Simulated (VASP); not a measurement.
# C in VASP: notebook, part 2 of 2

VASP 6.6.1. The steps go on from the part before.

### 4 Electric field gradients, PBE (xy shear strain of -4 %)

The input, INCAR:

```
PREC     = Accurate       # precision mode
ENCUT    = 520            # plane-wave cutoff, eV
EDIFF    = 1E-8           # SCF threshold, eV
ISMEAR   = -1             # smearing method
SIGMA    = 0.03           # smearing width, eV
LREAL    = False          # projectors in reciprocal space
LASPH    = True           # aspherical terms in the spheres
NELM     = 120            # most SCF steps
ALGO     = Normal         # electronic algorithm
ISIF     = 2              # what is computed and relaxed
LWAVE    = False          # write WAVECAR
LCHARG   = False          # write CHGCAR
GGA      = PE             # functional
LEFG     = True         
NBANDS   = 8              # bands
GGA_COMPAT= False
```

The input, KPOINTS:

```
regular mesh
0
Gamma
  16 16 16
```

The input, POSCAR:

```
C
1.0
   -1.2077519662      1.2077519662      1.1840705551
    1.2077519662     -1.2077519662      1.1840705551
    1.1603891440      1.1603891440     -1.1840705551
C
1
Direct
    0.0000000000      0.0000000000      0.0000000000
```

Potentials or basis: VASP PAW PBE potentials, release 64 (C).

The run is started by

```console
> cat potpaw_PBE.64/C/POTCAR > POTCAR
> mpirun -np 1 vasp_std > vasp.out
```

OUTCAR:

```text
PREC = Accurate
   ENCUT = 520
   EDIFF = 1E-8
   ISMEAR = -1
   LREAL = False
   LASPH = True
   NELM = 120
   ISIF = 2
   GGA = PE

 ion  position               nearest neighbor table
   1  0.000  0.000  0.000-

  LATTYP: Found a face centered orthorhombic cell.
 ALAT       =     2.3681411102
 B/A-ratio  =     1.3859292911
 C/A-ratio  =     1.4424978336

  Lattice vectors:

[... 471 lines left out ...]
    total drift:                                0.000000      0.000000     -0.000000

  FREE ENERGIE OF THE ION-ELECTRON SYSTEM (eV)
  ---------------------------------------------------
  free  energy   TOTEN  =        -4.8763064715 eV

  energy  without entropy=       -4.8750639570  energy(sigma->0) =       -4.87568521

 Electric field gradients (V/A^2)
---------------------------------------------------------------------
 ion       V_xx      V_yy      V_zz      V_xy      V_xz      V_yz
---------------------------------------------------------------------
   1      -0.067    -0.067     0.134    -0.258    -0.000    -0.000
---------------------------------------------------------------------

 Electric field gradients after diagonalization (V/A^2)
 (convention: |V_zz| > |V_xx| > |V_yy|)
----------------------------------------------------------------------
 ion       V_xx      V_yy      V_zz     asymmetry (V_yy - V_xx)/ V_zz
----------------------------------------------------------------------
   1       0.191     0.134    -0.324       0.176
----------------------------------------------------------------------

           NMR quadrupolar parameters

 Cq : quadrupolar parameter    Cq=e*Q*V_zz/h
 eta: asymmetry parameters     (V_yy - V_xx)/ V_zz
 Q  : nuclear electric quadrupole moment in mb (millibarn)
----------------------------------------------------------------------
 ion       Cq(MHz)       eta       Q (mb)
----------------------------------------------------------------------
   1      -0.001       0.176       1.000
----------------------------------------------------------------------
```

stdout:

```text
POSCAR found type information on POSCAR C
 POSCAR found :  1 types and       1 ions
 scaLAPACK will be used
 LDA part: xc-table for (Slater+PW92), standard interpolation
 POSCAR, INCAR and KPOINTS ok, starting setup
 FFT: planning ... GRIDC
 FFT: planning ... GRID_SOFT
 FFT: planning ... GRID
 WAVECAR not read
 entering main loop
ion   1
```

Run time: 21 s. Hardware: 1 thread of AMD EPYC 7R43 (Zen 3), shared host; peak memory 0.1 GiB.

Results:

```yaml
Free_energy: -4.8763 eV
Pressure: 1.0 GPa
Band_gap_on_the_k_mesh: zero (band 2 reaches 17.27 eV, above the bottom of band 3 at 3.75 eV)
```

Electric field gradients, principal values (V/Å²):
```
atom  least  middle  greatest (by size)
 1 C  0.134   0.191              -0.324
```

Caveat: the cell differs from its parent crystal (xy shear strain of -4 %); without QUAD_EFG the Cq values of the log hold for a quadrupole moment of 1 mb, not for the nuclei.

### 5 Electric field gradients, PBE (xy shear strain of -4 %)

The input, INCAR:

```
SYSTEM = C
PREC     = Accurate       ! precision mode
ENCUT    = 520            ! plane-wave cutoff, eV
EDIFF    = 1E-8           ! SCF threshold, eV
ISMEAR   = -1             ! smearing method
SIGMA    = 0.03           ! smearing width, eV
LREAL    = .False.        ! projectors in reciprocal space
LASPH    = .True.         ! aspherical terms in the spheres
NELM     = 120            ! most SCF steps
ALGO     = Normal         ! electronic algorithm
ISIF     = 2              ! what is computed and relaxed
LWAVE    = .False.        ! write WAVECAR
LCHARG   = .False.        ! write CHGCAR
GGA      = PE             ! functional
LEFG     = .True.       
NBANDS   = 8              ! bands
GGA_COMPAT= .False.
```

The input, KPOINTS:

```
Automatic mesh
0
Gamma
  16 16 16
  0 0 0
```

POSCAR is that of step 4.

Potentials or basis: VASP PAW PBE potentials, release 64 (C).

The run is started by

```console
> cat potpaw_PBE.64/C/POTCAR > POTCAR
> mpirun -np 1 vasp_std > vasp.out
```

OUTCAR:

```text
SYSTEM = C
   PREC = Accurate
   ENCUT = 520
   EDIFF = 1E-8
   ISMEAR = -1
   LREAL = .False.
   LASPH = .True.
   NELM = 120
   ISIF = 2
   GGA = PE

 ion  position               nearest neighbor table
   1  0.000  0.000  0.000-

  LATTYP: Found a face centered orthorhombic cell.
 ALAT       =     2.3681411102
 B/A-ratio  =     1.3859292911
 C/A-ratio  =     1.4424978336

  Lattice vectors:
[... 471 lines left out ...]
 -----------------------------------------------------------------------------------
    total drift:                                0.000000      0.000000     -0.000000

  FREE ENERGIE OF THE ION-ELECTRON SYSTEM (eV)
  ---------------------------------------------------
  free  energy   TOTEN  =        -4.8763064715 eV

  energy  without entropy=       -4.8750639570  energy(sigma->0) =       -4.87568521

 Electric field gradients (V/A^2)
---------------------------------------------------------------------
 ion       V_xx      V_yy      V_zz      V_xy      V_xz      V_yz
---------------------------------------------------------------------
   1      -0.067    -0.067     0.134    -0.258    -0.000    -0.000
---------------------------------------------------------------------

 Electric field gradients after diagonalization (V/A^2)
 (convention: |V_zz| > |V_xx| > |V_yy|)
----------------------------------------------------------------------
 ion       V_xx      V_yy      V_zz     asymmetry (V_yy - V_xx)/ V_zz
----------------------------------------------------------------------
   1       0.191     0.134    -0.324       0.176
----------------------------------------------------------------------

           NMR quadrupolar parameters

 Cq : quadrupolar parameter    Cq=e*Q*V_zz/h
 eta: asymmetry parameters     (V_yy - V_xx)/ V_zz
 Q  : nuclear electric quadrupole moment in mb (millibarn)
----------------------------------------------------------------------
 ion       Cq(MHz)       eta       Q (mb)
----------------------------------------------------------------------
   1      -0.001       0.176       1.000
----------------------------------------------------------------------
```

Run time: 21 s. Hardware: 1 thread of AMD EPYC 7R43 (Zen 3), shared host; peak memory 0.1 GiB.

Results:

- Free energy: -4.8763 eV
- Pressure: 1.0 GPa
- Band gap on the k mesh: zero (band 2 reaches 17.27 eV, above the bottom of band 3 at 3.75 eV)

Stress tensor (GPa, compression positive):
```
 1.18 -7.57  0.00
-7.57  1.18  0.00
 0.00  0.00  0.74
```

Levels at points of the mesh, in eV from the Fermi level:
```csv
k point,band 1,band 2,band 3,band 4,band 5,band 6
"(0.00, 0.00, 0.00)",-19.68,8.70,9.17,9.56,32.48,33.00
"(0.50, 0.00, 0.00)",-8.89,-8.59,4.40,7.84,21.25,23.48
"(0.50, 0.50, 0.00)",-9.23,-9.06,4.92,8.00,22.47,23.20
"(0.00, 0.00, 0.50)",-8.69,-7.92,4.02,7.49,21.11,22.59
"(0.50, 0.50, 0.50)",-1.88,-1.56,-1.18,0.69,12.01,12.04
```

Electric field gradients, principal values (V/Å²):
```tsv
atom	least	middle	greatest (by size)
1 C	0.134	0.191	-0.324
```

Caveat: the cell differs from its parent crystal (xy shear strain of -4 %); without QUAD_EFG the Cq values of the log hold for a quadrupole moment of 1 mb, not for the nuclei.

### 6 Overview

```tsv
level	cell	gap on the mesh (eV)	pressure (GPa)
r2SCAN	a = 2.051 Å, angles 109.5°, 1 atom	none	3.5
PBE	a = 2.051 Å, angles 108.9, 108.9, 110.7°, 1 atom	none	0.1
PBE	a = 2.078, b = 2.078, c = 2.024 Å, angles 109.5, 109.5, 110.5°, 1 atom	none	1.0
```

Alike in all rows: task electric field gradients; potentials or basis VASP PAW PBE potentials, release 64 (C); no spin polarisation; k mesh 16 × 16 × 16; cutoff (eV) 520; smearing fermi-dirac 0.03 eV.

Caveats: the PAW data sets were made with another functional, which shifts forces and pressure a little (some runs).

Total energies depend on the potentials used, so only differences within one code and one set of settings carry meaning.
